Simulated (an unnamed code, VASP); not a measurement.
Cd: VASP beside the unnamed code

File INCAR:

```
PREC = Accurate ; ENCUT = 520
EDIFF = 1E-6 ; ISMEAR = -1
SIGMA = 0.05 ; LREAL = False
LASPH = True ; NELM = 80
ALGO = Normal ; ISIF = 2
LWAVE = False ; LCHARG = False
GGA = PE ; NBANDS = 32
```

Contents of KPOINTS:

```
Automatic mesh
0
Gamma
  10 10 3
```

POSCAR

```
Cd
1.0
    3.0930676374      0.0000000000      0.0000000000
   -1.5465338187      2.6786751496      0.0000000000
    0.0000000000      0.0000000000     10.4307369600
Cd
4
Direct
    0.6666666667      0.3333333333      0.7500000000
    0.0000000000      0.0000000000      0.5000000000
    0.3333333333      0.6666666667      0.2500000000
    0.0000000000      0.0000000000      0.0000000000
```

Contents of input.yaml:

```yaml
crystal:
  lattice:
    - [3.0930676374, 0.0, 0.0]
    - [-1.5465338187, 2.6786751496, 0.0]
    - [0.0, 0.0, 10.43073696]
  atoms:
    - { symbol: Cd, position: [0.6666666667, 0.3333333333, 0.75] }
    - { symbol: Cd, position: [0.0, 0.0, 0.5] }
    - { symbol: Cd, position: [0.3333333333, 0.6666666667, 0.25] }
    - { symbol: Cd, position: [0.0, 0.0, 0.0] }
hamiltonian:
  xc: pbe
  pseudopotentials: { kind: paw }
kpoints:
  mp_grid: { grid: [10, 10, 3] }
scf:
  occupations: { method: fermi_dirac, width: 0.05 }
output:
  forces: true
  stress: true
  eigenvalues: true
```

Alike in both runs: task single point; functional PBE; k mesh 10 × 10 × 3; occupations fermi-dirac, width 0.05 eV; no spin polarisation.

|  | VASP | unnamed code |
| --- | --- | --- |
| version | VASP 6.6.1 | unnamed code |
| potentials or method | VASP PAW PBE potentials, release 64 (Cd) | unnamed-code PAW |
| plane-wave cutoff (eV) | 520 | 420 |
| valence electrons in the cell | 48 | 80 |

VASP gave:

```
gap on the k mesh at the Fermi level (eV)                     : none
pressure (GPa)                                                : 3.0
traceless stress, the component that is largest in VASP (GPa) : -0.11
```

Task: Estimate the unnamed code's values.

Result: gap on the k mesh at the Fermi level (eV): none; pressure (GPa): 2.7; traceless stress, the component that is largest in VASP (GPa): -0.10.

A gap of «none» marks a metal or a gap that the smearing closes. VASP's potentials hold 48 valence electrons a cell and the unnamed code's 80, so a difference there can come from the potentials and not from the codes.

Run times:

- unnamed code: 2 s of wall time on 2 threads of an Arm Neoverse V2, started by `dft run input.yaml --threads 2 --pin off --max-ram 5120MiB --backend cpu --events-out ev --progress --plain --runs-dir out`.

Each time is that of a single run on a shared host, so it is rough. A run may also have computed things that aren't shown. The unnamed code was a development build.
